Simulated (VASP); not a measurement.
A run of VASP 6.6.1:

The input INCAR:

```
SYSTEM = BeNi
PREC = Accurate
ENCUT = 600
EDIFF = 1E-7
ISMEAR = -1
SIGMA = 0.08
LREAL = .FALSE.
LASPH = .TRUE.
NELM = 120
ALGO = Normal
ISIF = 3
LWAVE = .FALSE.
LCHARG = .FALSE.
GGA = PS
IBRION = 2
NSW = 100
EDIFFG = -0.002
GGA_COMPAT = .FALSE.
NELMIN = 4
```

Contents of KPOINTS:

```
regular mesh
0
G
  12 12 12
  0 0 0
```

Contents of POSCAR:

```
BeNi
1.0
    2.5869995900      0.0000000000      0.0000000000
    0.0000000000      2.5869995900      0.0000000000
    0.0000000000      0.0000000000      2.5869995900
Be Ni
1 1
Direct
    0.0000000000      0.0000000000      0.0000000000
    0.5000000000      0.5000000000      0.5000000000
```

Potentials or basis: VASP PAW PBE potentials, release 64 (Be, Ni).

Run with:

```console
$ cat potpaw_PBE.64/Be/POTCAR potpaw_PBE.64/Ni/POTCAR > POTCAR
$ mpirun -np 1 vasp_std > vasp.out
```

Hardware: 1 thread of Intel Xeon 8481C, with other jobs on the host.

How long does it take, and how much memory?

Run time: 33 s on 1 thread of Intel Xeon 8481C, on a shared host, peak memory 0.16 GiB. Counts: scf iterations 27, k points 84, ion steps 3.
